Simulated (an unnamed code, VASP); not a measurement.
## Two plane-wave programs on Sc2Al

```
Sc Al
1.0
     4.85090    0.00000    0.00000
    -2.42545    4.20100    0.00000
     0.00000    0.00000    6.08545
Sc Al
4 2
Direct
  0.00000 0.00000 0.00000
  0.00000 0.00000 0.50000
  0.33333 0.66667 0.75000
  0.66667 0.33333 0.25000
  0.33333 0.66667 0.25000
  0.66667 0.33333 0.75000
```

Alike in both runs: functional PBEsol; k mesh 12 × 12 × 6; occupations gaussian, width 0.1 eV; no spin polarisation.

The unnamed code relaxed the structure, and its values are those at the end. VASP's run is a single point on that final structure, the one shown.

|  | VASP | unnamed code |
| --- | --- | --- |
| version | VASP 6.6.1 | unnamed code |
| potentials or method | VASP PAW PBE potentials, release 64 (Sc_sv, Al) | scalar-relativistic, plane waves, PAW |
| plane-wave cutoff (eV) | 520 | 420 |
| valence electrons in the cell | 50 | 50 |

The unnamed code gave:

| Item | Value |
| --- | --- |
| gap on the k mesh at the Fermi level (eV) | none |
| pressure (GPa) | 0.0 |

Q: What did VASP give for the same quantities?

A: gap on the k mesh at the Fermi level (eV): none; pressure (GPa): 0.1.

VASP's potentials were made for PBE, not for PBEsol. A gap of «none» marks a metal or a gap that the smearing closes. With one functional, cell and mesh, what is left measures potentials, basis and numerics.

Run times:

- unnamed code: 122 s of wall time on 1 thread of an Arm Neoverse V1, started by `dft run input.yaml --threads 1 --pin off --max-ram 2560MiB --backend cpu --events-out ev --progress --plain --runs-dir out`.

Each run was timed once on a host shared with other jobs, which can slow it. The unnamed code's time covers its whole relaxation, of 5 steps. The unnamed code was a development build. These times show the scale of the cost.
